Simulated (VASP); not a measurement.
Set up this calculation in VASP 6.6.1, as the native input.

```
Task                   : single point
Functional             : LDA
Potentials or basis    : VASP PAW LDA potentials, release 64 (W_sv, Mo_sv)
Cutoff                 : 400 eV
k mesh                 : 14 × 14 × 1
Occupations            : methfessel-paxton, width 0.1 eV
Spin                   : no spin polarisation
Dipole correction      : yes
Further INCAR settings : ALGO = Normal; EDIFF = 1e-06; NBANDS = 66; NELMDL = -8
```

The structure of MoW (an interface model) lies in POSCAR:

```
MoW
1.0
    2.7159738463      0.0000000004      0.0000000000
   -0.9053246482      2.5606446874      0.0000000000
    0.0000000000      0.0000000000     27.9029086520
W Mo
4 4
Direct
    0.0000000000      0.0000000000      0.2150313458
    0.4998766467      0.5001233533      0.2914969313
    0.0000628980     -0.0000628980      0.3711907043
    0.5004413043      0.4995586957      0.4506560469
    0.0003065174      0.9996934826      0.5295943345
    0.5007665465      0.4992334535      0.6079289718
    0.0007010981      0.9992989019      0.6868391830
    0.5006775460      0.4993224540      0.7611210913
```

The input as run:

INCAR

```
PREC = Accurate
ENCUT = 400
EDIFF = 1E-6
ISMEAR = 1
SIGMA = 0.1
LREAL = F
LASPH = T
NELM = 120
ALGO = Normal
ISIF = 2
LWAVE = F
LCHARG = T
LDIPOL = T
IDIPOL = 3
DIPOL = 0.5 0.5 0.489
LELF = T
LVHAR = T
LVACPOTAV = T
NBANDS = 66
GGA_COMPAT = F
NELMDL = -8
```

KPOINTS

```
regular mesh
0
Gamma
  14 14 1
```

Potentials or basis: VASP PAW LDA potentials, release 64 (W_sv, Mo_sv).

Command:

```sh
$ cat potpaw_LDA.64/W_sv/POTCAR potpaw_LDA.64/Mo_sv/POTCAR > POTCAR
$ mpirun -np 1 vasp_std > vasp.out
```

Results of the run:

- Largest force: 0.099 eV/Å
- Band gap on the k mesh: zero (bands 56 and 57 overlap by 2.38 eV)

Caveat: spin-orbit coupling is left out, which moves the levels of the heavy elements.

Run time: 30 min on 1 thread of Intel(R) Xeon(R) Platinum 8375C CPU @ 2.90GHz (Ice Lake), with other jobs on the host, peak memory 0.46 GiB.
